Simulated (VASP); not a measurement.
Here is a VASP 6.6.1 calculation.

Contents of INCAR:

```
PREC = Accurate ; ENCUT = 520
EDIFF = 1E-6 ; ISMEAR = 0
SIGMA = 0.05 ; LREAL = False
LASPH = True ; NELM = 100
ALGO = Normal ; ISIF = 2
LWAVE = False ; LCHARG = False
GGA = PE ; NBANDS = 14
```

The input KPOINTS:

```
regular mesh
0
Gamma
  10 10 10
```

POSCAR

```
AcC
1.0
    3.3925760738      0.0000000000      0.0000000000
    0.0000000000      3.3925760738      0.0000000000
    0.0000000000      0.0000000000      3.3925760738
Ac C
1 1
Direct
    0.0000000000      0.0000000000      0.0000000000
    0.5000000000      0.5000000000      0.5000000000
```

Potentials or basis: VASP PAW PBE potentials, release 64 (Ac, C).

Launch:

```console
$ cat potpaw_PBE.64/Ac/POTCAR potpaw_PBE.64/C/POTCAR > POTCAR
$ mpirun -np 1 vasp_std > vasp.out
```

**Question.** Predict the pressure.

**Answer.** 2.1 GPa.

**Question.** Estimate the band gap on the k mesh.

**Answer.** Zero (an odd number of electrons rules out a gap without spin polarisation).

Caveat: spin-orbit coupling is left out, which moves the levels of the heavy elements; an odd number of electrons without spin polarisation forces a metal; a magnetic or distorted state may lie lower.

Time and hardware: the PBE single point behind this (2 atoms in its input) took 14 s on one MPI rank of Intel Xeon 6975P-C (Granite Rapids). The host was shared, so the time is rough.
